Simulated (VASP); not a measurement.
Input of a VASP 6.6.1 run:

File INCAR:

```
PREC     = Accurate       # precision mode
ENCUT    = 520            # plane-wave cutoff, eV
EDIFF    = 1E-6           # SCF threshold, eV
ISMEAR   = 0              # smearing method
SIGMA    = 0.01           # smearing width, eV
LREAL    = Auto         
LASPH    = T              # aspherical terms in the spheres
NELM     = 120            # most SCF steps
ALGO     = Normal         # electronic algorithm
ISIF     = 2              # what is computed and relaxed
LWAVE    = F              # write WAVECAR
LCHARG   = T              # write CHGCAR
GGA      = PE             # functional
LELF     = T              # ELF
LVHAR    = T            
NBANDS   = 404            # bands
NELECT   = 700.0        
GGA_COMPAT= F
```

The input KPOINTS:

```
regular mesh
0
Gamma
  1 1 1
```

POSCAR

```
Hf31GaO63
1.0
   10.3232443400      0.0000000000     -0.0100672100
    0.0000000000     10.4249879500      0.0000000000
   -1.7858212400      0.0000000000     10.5551946600
Hf O Ga
31 63 1
Direct
    0.1396987874      0.2302731403      0.3530974026
    0.3675424675      0.4823286157      0.4008476137
    0.3618937607      0.2726860747      0.1456719182
    0.1395760471      0.0212122002      0.1039011820
    0.1391232230      0.2294045777      0.8542312718
    0.3631149054      0.4791734677      0.8952086556
    0.3645292648      0.2734810535      0.6461909289
    0.1326185764      0.0270607195      0.6019030883
    0.1380764037      0.7276937428      0.3526055993
    0.3628617687      0.9778873732      0.3942628046
    0.3631655498      0.7691951926      0.1459254205
    0.1363501342      0.5188225882      0.1038037686
    0.1335859712      0.7262906712      0.8556434885
    0.3633705287      0.9775158083      0.8947356879
    0.3408554846      0.7809594400      0.6413150629
    0.1366805070      0.5205020530      0.6040273685
    0.6374350319      0.2270973727      0.3535069229
    0.8634851987      0.4799755465      0.3948222372
    0.8636580161      0.2713330761      0.1454004468
    0.6383110707      0.0218138866      0.1056703297
    0.6375350099      0.2276884477      0.8531581497
    0.8565861795      0.4781708404      0.8912714176
    0.8618884255      0.2715636752      0.6451825910
    0.6371194359      0.0199246312      0.6045119921
    0.6388249300      0.7259354430      0.3581399318
    0.8615198106      0.9782254424      0.3964960863
    0.8646697543      0.7723804180      0.1487457775
    0.6382927238      0.5201529576      0.1038555744
    0.6444689829      0.7360759842      0.8657725150
    0.8648012187      0.9803588047      0.8958461324
    0.8568283067      0.7675457438      0.6435830381
    0.2308681851      0.3745272894      0.4886301497
    0.2768167887      0.1213900508      0.2611344668
    0.2785921542      0.1268111609      0.0105661553
    0.2246903576      0.3780677314      0.2376538280
    0.0353269442      0.1643600054      0.1734447818
    0.4673509653      0.4135011342      0.0732902527
    0.4695408484      0.3414931509      0.3259537162
    0.0312475189      0.0882729490      0.4237908178
    0.2248084878      0.3707249680      0.9883959538
    0.2756956633      0.1212512496      0.7613703437
    0.2746373828      0.1302139015      0.5112065024
    0.2250485143      0.3797785025      0.7386076757
    0.0331221876      0.1661049238      0.6755219146
    0.4701171171      0.4217619003      0.5839690366
    0.4661733016      0.3335370381      0.8272845406
    0.0355117182      0.0848766145      0.9232910798
    0.2197249703      0.8753846224      0.4871879596
    0.2778467462      0.6209163502      0.2639756032
    0.2724326506      0.6265282751      0.0113548231
    0.2261812931      0.8778200166      0.2374613481
    0.0348509975      0.6636168396      0.1746070836
    0.4705645447      0.9065135464      0.0693104441
    0.4683072867      0.8374064526      0.3224728374
    0.0365860409      0.5842843616      0.4233295150
    0.2258518463      0.8703390455      0.9862397197
    0.2762365315      0.6244474669      0.7600937497
    0.2757048448      0.6331774740      0.5138755897
    0.2191528438      0.8814711327      0.7364235338
    0.0314195278      0.6627043730      0.6750160728
    0.4670810298      0.9032287906      0.5726738053
    0.4664702379      0.8266769464      0.8117872390
    0.0286519140      0.5852854337      0.9226313306
    0.7248026857      0.3693208107      0.4861423281
    0.7750112320      0.1217884483      0.2619191352
    0.7749821549      0.1283674668      0.0119396196
    0.7250604025      0.3785255300      0.2366252592
    0.5315535190      0.1621214999      0.1750904081
    0.9637015390      0.4143957867      0.0719652649
    0.9683406411      0.3363993039      0.3236549547
    0.5318527066      0.0859713787      0.4256539581
    0.7231802298      0.3719028259      0.9850554714
    0.7758225863      0.1208453920      0.7612426954
    0.7737086790      0.1268806163      0.5117358081
    0.7265496406      0.3793354409      0.7337148933
    0.5327355978      0.1622229916      0.6737480620
    0.9684282846      0.4118148944      0.5736542114
    0.9655411952      0.3360434370      0.8258044075
    0.5350694231      0.0818404207      0.9227620059
    0.7232454219      0.8690877464      0.4895698487
    0.7755665507      0.6218528761      0.2611022746
    0.7764991967      0.6298263325      0.0121417842
    0.7253893789      0.8789532236      0.2396629347
    0.5314571556      0.6562049805      0.1811398276
    0.9683293898      0.9146711538      0.0759154398
    0.9677924047      0.8359971369      0.3262541027
    0.5354543020      0.5975665864      0.4499051720
    0.7279266704      0.8725732888      0.9921840304
    0.7419894794      0.6242535093      0.7516274955
    0.7821505363      0.6237338525      0.5105591407
    0.7205025470      0.8782810734      0.7400373148
    0.9636435523      0.9140668265      0.5766112445
    0.9610031672      0.8312072057      0.8263633667
    0.5327363096      0.5894536766      0.9208649466
    0.6446563552      0.4957321857      0.5900918510
```

Potentials or basis: VASP PAW PBE potentials, release 64 (Hf_pv, O, Ga_d).

Launch:

```console
$ cat potpaw_PBE.64/Hf_pv/POTCAR potpaw_PBE.64/O/POTCAR potpaw_PBE.64/Ga_d/POTCAR > POTCAR
$ mpirun -np 1 vasp_gam > vasp.out
```

**Question.** Predict the largest force.

**Answer.** 0.221 eV/Å.

Forces on the atoms (eV/Å):
```
Hf  -0.066 -0.020 -0.072
Hf   0.036 -0.019  0.075
Hf   0.056  0.017  0.045
Hf  -0.065  0.026 -0.058
Hf  -0.060 -0.023 -0.062
Hf   0.064 -0.036  0.066
Hf   0.063  0.035  0.070
Hf  -0.062  0.019 -0.060
Hf  -0.064 -0.025 -0.064
Hf   0.063 -0.011  0.038
Hf   0.058  0.015  0.066
Hf  -0.065  0.012 -0.065
Hf  -0.068 -0.023 -0.050
Hf   0.040  0.009  0.071
Hf  -0.056  0.080  0.018
Hf  -0.063  0.007 -0.062
Hf  -0.039 -0.009 -0.050
Hf   0.057 -0.018  0.073
Hf   0.066  0.023  0.060
Hf  -0.044  0.016 -0.059
Hf  -0.066 -0.012 -0.052
Hf   0.070 -0.073  0.093
Hf   0.069  0.018  0.063
Hf  -0.044  0.022 -0.058
Hf  -0.056  0.004 -0.026
Hf   0.058 -0.014  0.055
Hf   0.057  0.025  0.060
Hf  -0.057 -0.001 -0.036
Hf   0.022 -0.019  0.046
Hf   0.056 -0.018  0.065
Hf   0.060  0.048  0.025
O    0.048  0.003 -0.003
O   -0.046 -0.003  0.013
O   -0.049 -0.001  0.011
O    0.035 -0.011 -0.025
O    0.016  0.005  0.038
O   -0.016  0.011 -0.037
O   -0.021 -0.018 -0.031
O    0.020 -0.012  0.046
O    0.042 -0.006 -0.010
O   -0.050 -0.005  0.021
O   -0.052  0.006  0.008
O    0.045  0.007 -0.010
O    0.016  0.000  0.030
O   -0.185 -0.104 -0.062
O   -0.013 -0.002 -0.046
O    0.006 -0.006  0.040
O    0.064 -0.023  0.019
O   -0.044  0.008  0.014
O   -0.044  0.004  0.009
O    0.047  0.007 -0.009
O    0.014  0.008  0.043
O   -0.029  0.017 -0.024
O   -0.023 -0.008 -0.036
O    0.011 -0.001  0.042
O    0.045 -0.002 -0.011
O   -0.048  0.005 -0.002
O   -0.047  0.019  0.014
O    0.076 -0.007 -0.026
O    0.013  0.005  0.042
O   -0.043  0.027 -0.029
O   -0.021 -0.004 -0.038
O    0.011  0.001  0.021
O    0.113 -0.114 -0.092
O   -0.052 -0.008  0.006
O   -0.043  0.006  0.014
O    0.047  0.009 -0.026
O    0.022  0.008  0.039
O   -0.012 -0.002 -0.027
O   -0.011 -0.006 -0.040
O    0.010 -0.016  0.036
O    0.053  0.004 -0.026
O   -0.047 -0.004  0.014
O   -0.046 -0.003  0.009
O    0.108 -0.093  0.094
O    0.014  0.009  0.034
O   -0.018  0.015 -0.033
O   -0.020 -0.001 -0.040
O    0.005 -0.002  0.038
O    0.049 -0.020 -0.008
O   -0.041 -0.004  0.022
O   -0.065  0.016 -0.011
O    0.052  0.007 -0.010
O    0.022  0.017  0.021
O   -0.011  0.007 -0.035
O   -0.016 -0.011 -0.045
O   -0.027  0.038 -0.126
O    0.035 -0.003 -0.015
O    0.010  0.068  0.113
O    0.057  0.069 -0.067
O    0.035 -0.001 -0.017
O   -0.019  0.006 -0.045
O   -0.007 -0.001 -0.037
O    0.009 -0.012  0.039
Ga  -0.003  0.043 -0.005
```

Caveat: the k points lie up to 0.62 Å⁻¹ apart; the cell carries a net charge on a neutralising background, which shifts energy and pressure.

Cost: the PBE single point behind this (95 atoms in its input) took 13 min on one MPI rank of Intel Xeon Platinum 8259CL (Skylake/Cascade Lake). The host was shared with other jobs, which can slow a run.
